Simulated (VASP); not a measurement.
# SnPb3S4 (R3m) in VASP: single point with PBE

Aim: the single point of SnPb3S4 with PBE.

Program: VASP 6.6.1. These are calculated values, not measurements. Logs are shortened: lines on timing, memory, paths and dates and some standing lists are left out, and cuts for length are marked.

### 1 The cell of the first run

Symmetry: R3m, No. 160, trigonal system. Conventional cell: a = 8.506 Å, b = 8.506 Å, c = 10.340 Å, α = 90.00°, β = 90.00°, γ = 120.00°. Sn (site symmetry 3m) has 6 S at 2.72 to 3.29 Å within 3.6 Å. Within 3.9 Å of Pb (site symmetry m) lie 6 S at 2.97 to 3.03 Å. Within 3.6 Å of S (site symmetry m) lie 2 Sn at 2.72 to 3.29 Å and 4 Pb at 3.00 to 3.01 Å. Within 3.9 Å of S (site symmetry 3m) lie 6 Pb at 2.97 to 3.03 Å.

### 2 Single point, PBE

Input file INCAR:

```
PREC = Accurate
ENCUT = 520
EDIFF = 1E-6
ISMEAR = 0
SIGMA = 0.01
LREAL = F
LASPH = T
NELM = 60
ALGO = Normal
ISIF = 2
LWAVE = F
LCHARG = F
GGA = PE
NBANDS = 50
```

Input file KPOINTS:

```
Automatic mesh
0
Gamma
  6 6 6
```

Input file POSCAR:

```
SnPb3S4
1.0
    4.2531717428      2.4555698506      3.4467713903
   -4.2531717428      2.4555698506      3.4467713903
    0.0000000000     -4.9111397013      3.4467713902
Sn Pb S
1 3 4
Direct
    0.9846095229      0.9846095229      0.9846095229
    0.4973390861      0.4973390861      0.9955013261
    0.9955013261      0.4973390861      0.4973390861
    0.4973390861      0.9955013261      0.4973390861
    0.9968958754      0.9968958754      0.5321948820
    0.5321948820      0.9968958754      0.9968958754
    0.9968958754      0.5321948820      0.9968958754
    0.5000499061      0.5000499061      0.5000499061
```

Potentials or basis: VASP PAW PBE potentials, release 64 (Sn_d, Pb_d, S).

Launch:

```console
cat potpaw_PBE.64/Sn_d/POTCAR potpaw_PBE.64/Pb_d/POTCAR potpaw_PBE.64/S/POTCAR > POTCAR
mpirun -np 1 vasp_std > vasp.out
```

OUTCAR:

```text
PREC = Accurate
   ENCUT = 520
   EDIFF = 1E-6
   ISMEAR = 0
   LREAL = F
   LASPH = T
   NELM = 60
   ISIF = 2
   GGA = PE

 ion  position               nearest neighbor table
   1  0.985  0.985  0.985-   6 2.72   7 2.72   5 2.72
   2  0.497  0.497  0.996-   8 2.97   7 3.00   6 3.00   6 3.01   7 3.01   8 3.03
   3  0.996  0.497  0.497-   8 2.97   5 3.00   7 3.00   5 3.01   7 3.01   8 3.03
   4  0.497  0.996  0.497-   8 2.97   5 3.00   6 3.00   5 3.01   6 3.01   8 3.03
   5  0.997  0.997  0.532-   1 2.72   3 3.00   4 3.00   3 3.01   4 3.01
   6  0.532  0.997  0.997-   1 2.72   2 3.00   4 3.00   2 3.01   4 3.01
   7  0.997  0.532  0.997-   1 2.72   2 3.00   3 3.00   2 3.01   3 3.01
   8  0.500  0.500  0.500-   3 2.97   4 2.97   2 2.97   4 3.03   3 3.03   2 3.03

  LATTYP: Found a trigonal (rhomboedric) cell.
 ALAT       =     5.9999605150
 COS(alpha) =    -0.0049837757

  Lattice vectors:

 A1 = (   4.2531717428,   2.4555698506,   3.4467713903)
 A2 = (  -4.2531717428,   2.4555698506,   3.4467713903)
 A3 = (   0.0000000000,  -4.9111397013,   3.4467713902)

Analysis of symmetry for initial positions (statically):
=====================================================================
 Subroutine PRICEL returns:
 Original cell was already a primitive cell.

 Routine SETGRP: Setting up the symmetry group for a
 trigonal (rhombohedral) supercell.

 Subroutine GETGRP returns: Found  6 space group operations
 (whereof  6 operations were pure point group operations)
 out of a pool of 12 trial point group operations.

The static configuration has the point symmetry C_3v.

Analysis of symmetry for dynamics (positions and initial velocities):
=====================================================================
 Subroutine PRICEL returns:
 Original cell was already a primitive cell.

 Routine SETGRP: Setting up the symmetry group for a
 trigonal (rhombohedral) supercell.

 Subroutine GETGRP returns: Found  6 space group operations
 (whereof  6 operations were pure point group operations)
 out of a pool of 12 trial point group operations.

The dynamic configuration has the point symmetry C_3v.

 Subroutine INISYM returns: Found  6 space group operations
 (whereof  6 operations are pure point group operations),
 and found     1 'primitive' translations

----------------------------------------------------------------------------------------

                                     Primitive cell

  volume of cell :     215.9877

[... 106 lines left out ...]
   ISIF   =      2    stress and relaxation
   ISYM   =      2    0-nonsym 1-usesym 2-fastsym
   POTIM  = 0.5000    time-step for ionic-motion
   TEBEG  =    0.0;   TEEND  =   0.0 temperature during run
   PSTRESS=    0.0 pullay stress
   NELECT =      80.0000    total number of electrons
   NUPDOWN=      -1.0000    fix difference up-down
   EMIN   =  10.00;   EMAX   =-10.00  energy-range for DOS
   EFERMI =   0.00;   METHOD = LEGACY
   ISMEAR =     0;   SIGMA  =   0.01  broadening in eV -4-tet -1-fermi 0-gaus
   EFERMI_NEDOS =   21; number of points for ismear=-14 and -15
   IALGO  =     38    algorithm
   IMIX   =      4    mixing-type and parameters
     AMIX     =   0.40;   BMIX     =  1.00
     AMIX_MAG =   1.60;   BMIX_MAG =  1.00
  volume/ion in A,a.u.               =      27.00       182.19
  Fermi-wavevector in a.u.,A,eV,Ry     =   1.175696  2.221744 18.806816  1.382262
  Thomas-Fermi vector in A             =   2.312073
   LORBIT       =      0    0 simple, 1 ext, 2 COOP (PROOUT), +10 PAW based schemes
   GGA     = PE    functional components
   LHFCALC =     F    Hartree Fock is set to
   AEXX    =    0.0000 exact exchange contribution
   IVDW    =     0    specifies the selected vdW correction
   LEPSILON=     F    determine dielectric tensor
   LRPA    =     F    only Hartree local field effects (RPA)
 non-spin polarized calculation
 Gauss-broadening in eV      SIGMA  =   0.01
  energy-cutoff  :      520.00
  volume of cell :      215.99
 maximum number of plane-waves:      5856
 NGX is ok and might be reduce to    48

 number of electron      79.9999992 magnetization

 Free energy of the ion-electron system (eV)
  ---------------------------------------------------
  ext. energy  EPLUGINS =         0.00000000
  ---------------------------------------------------
  free energy    TOTEN  =       -35.11106558 eV

  energy without entropy =      -35.11106558  energy(sigma->0) =      -35.11106558

 E-fermi :   5.8543     XC(G=0):  -9.4613

 val. band max:        5.7485525958   @ k =   0.5000   0.5000   0.5000
 cond. band min:       5.9284185871   @ k =   0.5000   0.5000   0.5000
 fundamental gap:      0.1798659913
 Fermi energy:         5.8543329555

 k-point     1 :       0.0000    0.0000    0.0000
  band No.  band energies     occupation
      1     -15.7841      2.00000
      2     -15.7841      2.00000
      3     -15.7595      2.00000
      4     -15.7595      2.00000
      5     -15.7447      2.00000
      6     -11.6188      2.00000
[... 1261 lines left out ...]
     49       9.0572      0.00000
     50       9.2320      0.00000

 [... further k-points ...]

------------------------ aborting loop because EDIFF is reached ----------------------------------------

  FORCE on cell =-STRESS in cart. coord.  units (eV):
  Direction    XX          YY          ZZ          XY          YZ          ZX
  --------------------------------------------------------------------------------------
  -------------------------------------------------------------------------------------
  Total       -0.0879732     -0.0879732     -0.0906052      0.0000000     -0.0000000     -0.0000000
  in kB       -0.6525771     -0.6525771     -0.6721015      0.0000000     -0.0000000     -0.0000000
  external PRESSURE =      -0.6590853 kB  Pullay stress =       0.0000000 kB

 VOLUME and BASIS-vectors are now :
 -----------------------------------------------------------------------------
  energy-cutoff  :      520.00
  volume of cell :      215.99
      direct lattice vectors                 reciprocal lattice vectors
     4.253171743  2.455569851  3.446771390     0.117559325  0.067872908  0.096708860
    -4.253171743  2.455569851  3.446771390    -0.117559325  0.067872908  0.096708860
     0.000000000 -4.911139701  3.446771390     0.000000000 -0.135745816  0.096708860

 POSITION                                       TOTAL-FORCE (eV/Angst)
 -----------------------------------------------------------------------------------
      0.00000     -0.00000     10.18117         0.000000     -0.000000      0.002936
      0.00000     -2.44654      6.85969         0.000000     -0.002558      0.001289
      2.11877      1.22327      6.85969         0.002215      0.001279      0.001289
     -2.11877      1.22327      6.85969        -0.002215      0.001279      0.001289
      0.00000      2.28221      8.70650         0.000000      0.001430     -0.001501
     -1.97645     -1.14111      8.70650        -0.001239     -0.000715     -0.001501
      1.97645     -1.14111      8.70650         0.001239     -0.000715     -0.001501
      0.00000     -0.00000      5.17067         0.000000      0.000000     -0.002299
 -----------------------------------------------------------------------------------
    total drift:                                0.000000      0.000003      0.001190

  FREE ENERGIE OF THE ION-ELECTRON SYSTEM (eV)
  ---------------------------------------------------
  free  energy   TOTEN  =       -35.1110655789 eV

  energy  without entropy=      -35.1110655789  energy(sigma->0) =      -35.11106558
```

Wall time 2.2 min (1 thread of Intel Xeon 6975P-C (Granite Rapids), shared host); peak memory 0.5 GiB.

What came out:

| Item | Value |
| --- | --- |
| Free energy | -35.1111 eV |
| Pressure | -0.1 GPa |
| Band gap on the k mesh | 0.18 eV |

Forces in eV/Å, atoms in the order of the input:
```
Sn   0.000  0.000  0.003
Pb   0.000 -0.003  0.001
Pb   0.002  0.001  0.001
Pb  -0.002  0.001  0.001
S    0.000  0.001 -0.002
S   -0.001 -0.001 -0.002
S    0.001 -0.001 -0.002
S    0.000  0.000 -0.002
```

Caveat: spin-orbit coupling is left out, which moves the levels of the heavy elements. A k mesh can miss the band edges.
